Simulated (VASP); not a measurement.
# LiTe36Mo18 (a cell with a defect) in VASP: a series of runs

The runs below take LiTe36Mo18 (a cell with a defect) through single point, with PBE.

Program: VASP 6.6.1. These are calculated values, not measurements. Logs are shortened: lines on timing, memory, paths and dates and some standing lists are left out, and cuts for length are marked.

### Step 1. The cell of the first run

The cell holds a defect, 55 atoms: a = 10.419 Å, b = 10.419 Å, c = 13.773 Å, α = 90.00°, β = 90.00°, γ = 120.00°.

### Step 2. Single point, PBE

INCAR reads:

```
SYSTEM = LiTe36Mo18
PREC = Accurate
ENCUT = 520
EDIFF = 1E-6
ISMEAR = -1
SIGMA = 0.01
LREAL = Auto
LASPH = .TRUE.
NELM = 80
ALGO = Normal
ISIF = 2
LWAVE = .FALSE.
LCHARG = .FALSE.
GGA = PE
NELECT = 470.0
NBANDS = 268
```

KPOINTS reads:

```
regular mesh
0
G
  1 1 1
  0 0 0
```

POSCAR reads:

```
LiTe36Mo18
1.0
   10.4191193500      0.0000000000      0.0000000000
   -5.2095596700      9.0232220400      0.0000000000
    0.0000000000      0.0000000000     13.7729284500
Te Mo Li
36 18 1
Direct
    0.1143426565      0.2214250066      0.6134780291
    0.2205849845      0.1087827603      0.1203293843
    0.2207364159      0.1075087143      0.3840242850
    0.1163863245      0.2256133110      0.8792655857
    0.1143307297      0.5584415387      0.6134759235
    0.2065023370      0.4352476291      0.1263515603
    0.2206947743      0.4423136195      0.3822526937
    0.1164566595      0.5563085977      0.8792707407
    0.1156406403      0.8905778850      0.6200233328
    0.2205582613      0.7757674552      0.1204333563
    0.2208370996      0.7772292391      0.3838820494
    0.1158869535      0.8907130917      0.8757237100
    0.4479246822      0.2211698871      0.6134383135
    0.5536864511      0.1087762216      0.1205247676
    0.5554986871      0.1095791498      0.3832391941
    0.4501302769      0.2250532006      0.8793317299
    0.4497309073      0.5576083552      0.6170805309
    0.5591641197      0.4374758797      0.1239753772
    0.5535250007      0.4429337971      0.3819048374
    0.4506366070      0.5580017845      0.8591681895
    0.4478768200      0.8922806027      0.6134616927
    0.5589158252      0.7851353949      0.1237981455
    0.5534000253      0.7742473774      0.3820792375
    0.4501112797      0.8904511010      0.8793366671
    0.7824008865      0.2239515986      0.6198384774
    0.8874317215      0.1081068376      0.1205356585
    0.8858350504      0.1087395385      0.3839637314
    0.7824986525      0.2239768667      0.8759316542
    0.7854569759      0.5585704284      0.6135268930
    0.8874687660      0.4432990768      0.1204015548
    0.8859477409      0.4409912537      0.3841333395
    0.7816485836      0.5562212675      0.8794213986
    0.7854880306      0.8923995181      0.6135423582
    0.8883795946      0.7761423767      0.1204095415
    0.8891827901      0.7766346621      0.3832986586
    0.7815709622      0.8908680252      0.8794323621
    0.1075474927      0.2157159595      0.2536560044
    0.2302090394      0.1194750606      0.7473790369
    0.1071387278      0.5553634808      0.2536523741
    0.2164975862      0.4409954651      0.7433924482
    0.1104414538      0.8874294531      0.2513244015
    0.2301857341      0.7762313693      0.7473955185
    0.4413734733      0.2175824768      0.2526628968
    0.5540580863      0.1097728722      0.7474233267
    0.4421283915      0.5531230394      0.2502497572
    0.5661897763      0.4405293345      0.7434843677
    0.4418902659      0.8875393916      0.2526142507
    0.5661917766      0.7911537551      0.7434863281
    0.7767662303      0.2205986943      0.2511781726
    0.8968093467      0.1100376335      0.7474342902
    0.7789194011      0.5549974253      0.2527435623
    0.8968344799      0.4522968605      0.7474321846
    0.7782321597      0.8872568983      0.2526947710
    0.8869670648      0.7762300394      0.7475484998
    0.4341925822      0.5480966752      0.0324517042
```

Potentials or basis: VASP PAW PBE potentials, release 64 (Te, Mo_sv, Li_sv).

Run with:

```sh
cat potpaw_PBE.64/Te/POTCAR potpaw_PBE.64/Mo_sv/POTCAR potpaw_PBE.64/Li_sv/POTCAR > POTCAR
mpirun -np 1 vasp_gam > vasp.out
```

OUTCAR:

```text
SYSTEM = LiTe36Mo18
   PREC = Accurate
   ENCUT = 520
   EDIFF = 1E-6
   ISMEAR = -1
   LREAL = Auto
   LASPH = .TRUE.
   NELM = 80
   ISIF = 2
   GGA = PE
   NELECT = 470.0

 ion  position               nearest neighbor table
   1  0.114  0.221  0.613-  40 2.67  50 2.69  38 2.70  33 3.43   9 3.46  25 3.47  13 3.48  17 3.50
                             5 3.51   4 3.66
   2  0.221  0.109  0.120-  41 2.69  43 2.70  37 2.70  34 3.46  26 3.47  10 3.47  14 3.47  18 3.48
                             6 3.48   3 3.63
   3  0.221  0.108  0.384-  37 2.69  43 2.69  41 2.70  11 3.44  35 3.45  15 3.48  19 3.48   7 3.49
                            27 3.50   2 3.63
   4  0.116  0.226  0.879-  50 2.69  38 2.69  40 2.70   8 3.45  28 3.47  16 3.48  20 3.48  12 3.49
                            36 3.49   1 3.66
   5  0.114  0.558  0.613-  40 2.67  52 2.69  42 2.70  29 3.43   9 3.45  25 3.47  21 3.48  17 3.50
                             1 3.51   8 3.66
   6  0.207  0.435  0.126-  55 2.43  39 2.65  37 2.65  45 2.73  30 3.37  26 3.37  10 3.48   2 3.48
                             7 3.53  22 3.66  18 3.66
   7  0.221  0.442  0.382-  45 2.70  37 2.71  39 2.71  23 3.46  19 3.46  31 3.48  27 3.48   3 3.49
                            11 3.49   6 3.53
   8  0.116  0.556  0.879-  52 2.69  42 2.69  40 2.70   4 3.45  28 3.47  24 3.48  20 3.48  12 3.49
                            32 3.49   5 3.66
   9  0.116  0.891  0.620-  54 2.71  38 2.71  42 2.71  33 3.45  29 3.45  21 3.45  13 3.45   5 3.45
[... 49 lines left out ...]
  34  0.888  0.776  0.120-  41 2.70  51 2.70  53 2.70  10 3.46  30 3.46   2 3.46  26 3.46  18 3.48
                            22 3.48  35 3.62
  35  0.889  0.777  0.383-  51 2.69  53 2.69  41 2.70   3 3.45  11 3.45  27 3.48  31 3.48  23 3.49
                            19 3.49  34 3.62
  36  0.782  0.891  0.879-  50 2.69  54 2.69  48 2.70  24 3.45  28 3.47  20 3.47  12 3.48  32 3.49
                             4 3.49  33 3.66
  37  0.108  0.216  0.254-   6 2.65   3 2.69  27 2.69  26 2.70   2 2.70   7 2.71  53 3.43  41 3.44
                            43 3.47  49 3.47
  38  0.230  0.119  0.747-   4 2.69  16 2.69  13 2.70   1 2.70   9 2.71  12 2.72  40 3.42  50 3.43
                            44 3.43  46 3.43
  39  0.107  0.555  0.254-   6 2.65  31 2.69  11 2.69  30 2.70   7 2.71  10 2.71  51 3.42  41 3.44
                            49 3.47  47 3.47
  40  0.216  0.441  0.743-  20 2.65   1 2.67   5 2.67   8 2.70   4 2.70  17 2.73  52 3.39  50 3.39
                            38 3.42  42 3.42
  41  0.110  0.887  0.251-   2 2.69  10 2.69  34 2.70   3 2.70  35 2.70  11 2.70  37 3.44  39 3.44
                            43 3.44  47 3.45  51 3.46  53 3.46
  42  0.230  0.776  0.747-   8 2.69  24 2.69  21 2.70   5 2.70   9 2.71  12 2.72  40 3.42  52 3.43
                            44 3.43  48 3.43
  43  0.441  0.218  0.253-  18 2.66   3 2.69  15 2.69   2 2.70  14 2.70  19 2.70  47 3.44  41 3.44
                            37 3.47  49 3.48
  44  0.554  0.110  0.747-  16 2.69  24 2.69  21 2.69  13 2.69  25 2.71  28 2.72  48 3.39  46 3.39
                            38 3.43  42 3.43
  45  0.442  0.553  0.250-  23 2.70  19 2.70   7 2.70  22 2.72   6 2.73  18 2.73  55 3.00  47 3.49
                            53 3.49
  46  0.566  0.441  0.743-  20 2.64  29 2.67  13 2.67  16 2.70  32 2.70  17 2.73  44 3.39  52 3.39
                            54 3.42  38 3.43
  47  0.442  0.888  0.253-  22 2.66  11 2.69  15 2.69  23 2.70  14 2.70  10 2.70  43 3.44  41 3.45
                            39 3.47  49 3.48  45 3.49
  48  0.566  0.791  0.743-  20 2.64  33 2.67  21 2.67  24 2.70  36 2.70  17 2.73  44 3.39  50 3.39
                            54 3.42  42 3.43
  49  0.777  0.221  0.251-  30 2.70  14 2.70  26 2.70  15 2.70  31 2.70  27 2.71  39 3.47  37 3.47
                            51 3.47  43 3.48  47 3.48  53 3.48
  50  0.897  0.110  0.747-  36 2.69   4 2.69   1 2.69  33 2.69  25 2.71  28 2.72  48 3.39  40 3.39
                            38 3.43  54 3.43
  51  0.779  0.555  0.253-  18 2.66  35 2.69  31 2.69  30 2.70  19 2.70  34 2.70  39 3.42  41 3.46
                            53 3.47  49 3.47
  52  0.897  0.452  0.747-  32 2.69   8 2.69   5 2.69  29 2.69  25 2.71  28 2.72  46 3.39  40 3.39
                            42 3.43  54 3.43
  53  0.778  0.887  0.253-  22 2.66  35 2.69  27 2.70  26 2.70  23 2.70  34 2.70  37 3.43  41 3.46
                            51 3.47  49 3.48  45 3.49
  54  0.887  0.776  0.748-  32 2.69  36 2.69  33 2.70  29 2.70   9 2.71  12 2.72  48 3.42  46 3.42
                            52 3.43  50 3.43
  55  0.434  0.548  0.032-  20 2.39   6 2.43  18 2.47  22 2.48  45 3.00

  LATTYP: Found a hexagonal cell.
 ALAT       =    10.4191193500
 C/A-ratio  =     1.3218898822

  Lattice vectors:

 A1 = (  10.4191193500,   0.0000000000,   0.0000000000)
 A2 = (  -5.2095596700,   9.0232220400,   0.0000000000)
 A3 = (   0.0000000000,   0.0000000000,  13.7729284500)

Analysis of symmetry for initial positions (statically):
=====================================================================
 Subroutine PRICEL returns:
[... 167 lines left out ...]

  Cartesian coordinates                     Fractional coordinates (reciprocal lattice)
     0.095977401  0.055412578  0.000000000     1.000000000 -0.000000000  0.000000000
     0.000000000  0.110825157  0.000000000     0.000000000  1.000000000  0.000000000
     0.000000000  0.000000000  0.072606200     0.000000000  0.000000000  1.000000000

  Length of vectors
     0.110825157  0.110825157  0.072606200

  Shift w.r.t. Gamma in fractional coordinates (k-lattice)
     0.000000000  0.000000000  0.000000000

 Subroutine IBZKPT returns following result:
 ===========================================

 Found      1 irreducible k-points:

 Following reciprocal coordinates:
            Coordinates               Weight
  0.000000  0.000000  0.000000      1.000000
   k-points           NKPTS =      1   k-points in BZ     NKDIM =      1   number of bands    NBANDS=    268
   number of dos      NEDOS =    301   number of ions     NIONS =     55
   total plane-waves  NPLWV = 691200
   dimension x,y,z NGX =    80 NGY =   80 NGZ =  108
   dimension x,y,z NGXF=   160 NGYF=  160 NGZF=  216
   ions per type =              36  18   1
   NGX,Y,Z   is equivalent  to a cutoff of  12.76, 12.76, 13.04 a.u.
   NGXF,Y,Z  is equivalent  to a cutoff of  25.53, 25.53, 26.07 a.u.
 SYSTEM =  LiTe36Mo18
   PREC   = accura    normal or accurate (medium, high low for compatibility)
   ISTART =      0    job   : 0-new  1-cont  2-samecut
   ICHARG =      2    charge: 1-file 2-atom 10-const
   ISPIN  =      1    spin polarized calculation?
   LNONCOLLINEAR =      F non collinear calculations
   LSORBIT =      F    spin-orbit coupling
   LASPH  =      T    aspherical Exc in radial PAW
   ENCUT  =  520.0 eV  38.22 Ry    6.18 a.u.  19.37 19.37 25.61*2*pi/ulx,y,z
   NELM   =     80;   NELMIN=  2; NELMDL= -5     # of ELM steps
   EDIFF  = 0.1E-05   stopping-criterion for ELM
   LREAL  =      T    real-space projection
   EDIFFG = 0.1E-04   stopping-criterion for IOM
   NSW    =      0    number of steps for IOM
[... 5 lines left out ...]
   TEBEG  =    0.0;   TEEND  =   0.0 temperature during run
   PSTRESS=    0.0 pullay stress
   NELECT =     470.0000    total number of electrons
   NUPDOWN=      -1.0000    fix difference up-down
   EMIN   =  10.00;   EMAX   =-10.00  energy-range for DOS
   EFERMI =   0.00;   METHOD = LEGACY
   ISMEAR =    -1;   SIGMA  =   0.01  broadening in eV -4-tet -1-fermi 0-gaus
   EFERMI_NEDOS =   21; number of points for ismear=-14 and -15
   IALGO  =     38    algorithm
   IMIX   =      4    mixing-type and parameters
     AMIX     =   0.40;   BMIX     =  1.00
     AMIX_MAG =   1.60;   BMIX_MAG =  1.00
  volume/ion in A,a.u.               =      23.54       158.87
  Fermi-wavevector in a.u.,A,eV,Ry     =   1.167798  2.206819 18.554981  1.363753
  Thomas-Fermi vector in A             =   2.304294
   LORBIT       =      0    0 simple, 1 ext, 2 COOP (PROOUT), +10 PAW based schemes
   GGA     = PE    functional components
   LHFCALC =     F    Hartree Fock is set to
   AEXX    =    0.0000 exact exchange contribution
   IVDW    =     0    specifies the selected vdW correction
   LEPSILON=     F    determine dielectric tensor
   LRPA    =     F    only Hartree local field effects (RPA)
 non-spin polarized calculation
  energy-cutoff  :      520.00
  volume of cell :     1294.85
 maximum number of plane-waves:     17483
 NGX is ok and might be reduce to    80

 number of electron     470.0000006 magnetization

 Free energy of the ion-electron system (eV)
  ---------------------------------------------------
  ext. energy  EPLUGINS =         0.00000000
  ---------------------------------------------------
  free energy    TOTEN  =      -334.48133093 eV

  energy without entropy =     -334.48133093  energy(sigma->0) =     -334.48133093

 E-fermi :   9.1619     XC(G=0): -10.6705

 val. band max:        8.8269166666   @ k =   0.0000   0.0000   0.0000
 cond. band min:       9.7895039079   @ k =   0.0000   0.0000   0.0000
 fundamental gap:      0.9625872413
 Fermi energy:         9.1618637448

 k-point     1 :       0.0000    0.0000    0.0000
  band No.  band energies     occupation
      1     -51.9280      2.00000
      2     -51.8961      2.00000
      3     -51.8886      2.00000
      4     -51.8870      2.00000
      5     -51.8867      2.00000
      6     -51.8858      2.00000
[... 239 lines left out ...]
    246       9.9965      0.00000
    247      10.0392      0.00000
 [bands above 247 left out]

------------------------ aborting loop because EDIFF is reached ----------------------------------------

  FORCE on cell =-STRESS in cart. coord.  units (eV):
  Direction    XX          YY          ZZ          XY          YZ          ZX
  --------------------------------------------------------------------------------------
  -------------------------------------------------------------------------------------
  Total       37.0248739     37.0925692     41.0088545     -0.0873023     -0.5957879     -0.9755617
  in kB       45.8126298     45.8963923     50.7421975     -0.1080233     -0.7371965     -1.2071087
  external PRESSURE =      47.4837399 kB  Pullay stress =       0.0000000 kB

 VOLUME and BASIS-vectors are now :
 -----------------------------------------------------------------------------
  energy-cutoff  :      520.00
  volume of cell :     1294.85
      direct lattice vectors                 reciprocal lattice vectors
    10.419119350  0.000000000  0.000000000     0.095977401  0.055412578  0.000000000
    -5.209559670  9.023222040  0.000000000     0.000000000  0.110825157  0.000000000
     0.000000000  0.000000000 13.772928450     0.000000000  0.000000000  0.072606200

 POSITION                                       TOTAL-FORCE (eV/Angst)
 -----------------------------------------------------------------------------------
      0.03782      1.99797      8.44939        -0.003768     -0.002793     -0.012827
      1.73159      0.98157      1.65729        -0.000686     -0.000049     -0.013578
      1.73981      0.97008      5.28914         0.002467      0.000683      0.016724
      0.03730      2.03576     12.11006        -0.005550     -0.009879      0.008239
     -1.71801      5.03894      8.44936         0.000643     -0.002058     -0.008078
     -0.11588      3.92734      1.74023        -0.004979     -0.005105     -0.011675
[... 47 lines left out ...]
      5.19760      7.00410     10.29593        -0.020009     -0.012836      0.001355
      1.66856      4.94560      0.44696         0.076863      0.061468     -0.053565
 -----------------------------------------------------------------------------------
    total drift:                               -0.009111      0.000133     -0.015706

  FREE ENERGIE OF THE ION-ELECTRON SYSTEM (eV)
  ---------------------------------------------------
  free  energy   TOTEN  =      -334.4813309271 eV

  energy  without entropy=     -334.4813309271  energy(sigma->0) =     -334.48133093
```

Wall time 24 min (1 thread of Intel Xeon Platinum 8375C at 2.90GHz (Ice Lake), shared host); peak memory 1.3 GiB.

What came out:

| Quantity | Value |
| --- | --- |
| Free energy | -334.4813 eV |
| Largest force | 0.112 eV/Å |

Forces on the atoms (eV/Å):
```
Te  -0.004 -0.003 -0.013
Te  -0.001  0.000 -0.014
Te   0.002  0.001  0.017
Te  -0.006 -0.010  0.008
Te   0.001 -0.002 -0.008
Te  -0.005 -0.005 -0.012
Te   0.006  0.007  0.022
Te  -0.013 -0.006  0.008
Te  -0.005 -0.007 -0.020
Te   0.006  0.001  0.002
Te  -0.001  0.003  0.000
Te  -0.004 -0.002  0.019
Te  -0.003 -0.005 -0.009
Te   0.004 -0.003 -0.018
Te  -0.004  0.004  0.026
Te  -0.009 -0.002  0.014
Te  -0.005 -0.003 -0.024
Te   0.026 -0.011  0.042
Te  -0.003  0.001  0.010
Te  -0.027  0.000  0.008
Te  -0.002 -0.007 -0.008
Te   0.004  0.016 -0.007
Te  -0.002  0.001  0.016
Te  -0.006 -0.001  0.008
Te  -0.002 -0.003 -0.013
Te   0.004  0.006  0.000
Te   0.003  0.004 -0.004
Te  -0.011 -0.005  0.018
Te  -0.005 -0.003 -0.010
Te   0.012  0.003 -0.015
Te  -0.003  0.007  0.018
Te  -0.013 -0.004  0.010
Te  -0.006 -0.004 -0.008
Te   0.002  0.005 -0.017
Te  -0.001 -0.007  0.016
Te  -0.003 -0.006  0.006
Mo  -0.011 -0.006 -0.009
Mo  -0.005  0.014  0.003
Mo   0.003  0.021 -0.010
Mo  -0.019 -0.013  0.002
Mo   0.013 -0.006  0.000
Mo   0.011 -0.013  0.002
Mo   0.007  0.019  0.000
Mo  -0.016 -0.014  0.001
Mo   0.018 -0.002  0.001
Mo   0.016 -0.016 -0.003
Mo  -0.018 -0.003  0.001
Mo  -0.005  0.008 -0.001
Mo   0.020 -0.005  0.001
Mo   0.013 -0.015  0.000
Mo  -0.013 -0.013 -0.004
Mo  -0.003  0.011  0.001
Mo   0.004  0.022 -0.002
Mo  -0.020 -0.013  0.001
Li   0.077  0.061 -0.054
```

Caveat: the k points lie up to 0.70 Å⁻¹ apart; the cell carries a net charge on a neutralising background, which shifts energy and pressure; the cell is charged against a uniform background, so pressure and absolute levels hang on convention; the cutoff is under 1.25 times the usual one of these potentials, so pressure, stress and relaxed cells hold a basis-set (Pulay) error; spin-orbit coupling is left out, which moves the levels of the heavy elements.

(Part 1 of 2 ends here.)
